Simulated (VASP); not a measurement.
Write the native input for VASP 6.6.1 that does the following.

```
Task                   : single point
Functional             : PBEsol
Potentials or basis    : VASP PAW PBE potentials, release 64 (Sc_sv, Al)
Cutoff                 : 520 eV
k mesh                 : 14 × 14 × 14
Occupations            : gaussian, width 0.1 eV
Spin                   : no spin polarisation
Dipole correction      : no
Further INCAR settings : ALGO = Fast; EDIFF = 1e-06; NBANDS = 18
```

The structure of ScAl3 lies in POSCAR:

```
ScAl3
1.0
   -2.0136982678      2.0136982678      4.4209871383
    2.0136982678     -2.0136982678      4.4209871383
    2.0136982678      2.0136982678     -4.4209871383
Sc Al
1 3
Direct
    0.0000000000      0.0000000000      0.0000000000
    0.7500000000      0.2500000000      0.5000000000
    0.2500000000      0.7500000000      0.5000000000
    0.5000000000      0.5000000000      0.0000000000
```

These files were run (other wordings do the same):

INCAR

```
SYSTEM = ScAl3
  ALGO = Fast
  EDIFF = 1E-6
  ENCUT = 520
  GGA = PS
  ISIF = 2
  ISMEAR = 0
  LASPH = .TRUE.
  LCHARG = .TRUE.
  LELF = .TRUE.
  LREAL = .FALSE.
  LVHAR = .TRUE.
  LWAVE = .FALSE.
  NBANDS = 18
  NELM = 100
  PREC = Accurate
  SIGMA = 0.1
```

KPOINTS

```
k-points
0
G
  14 14 14
  0 0 0
```

Potentials or basis: VASP PAW PBE potentials, release 64 (Sc_sv, Al).

Run with:

```bash
$ cat potpaw_PBE.64/Sc_sv/POTCAR potpaw_PBE.64/Al/POTCAR > POTCAR
$ mpirun -np 1 vasp_std > vasp.out
```

It gave:

- Pressure: -2.3 GPa
- Band gap on the k mesh: zero (bands 10 and 11 overlap by 2.10 eV)

Caveat: the PAW data sets were made with another functional, which shifts forces and pressure a little.

Wall time 11 min on 1 thread of Oxide Virtual Turin-like Processor (shared host), peak memory 0.43 GiB.
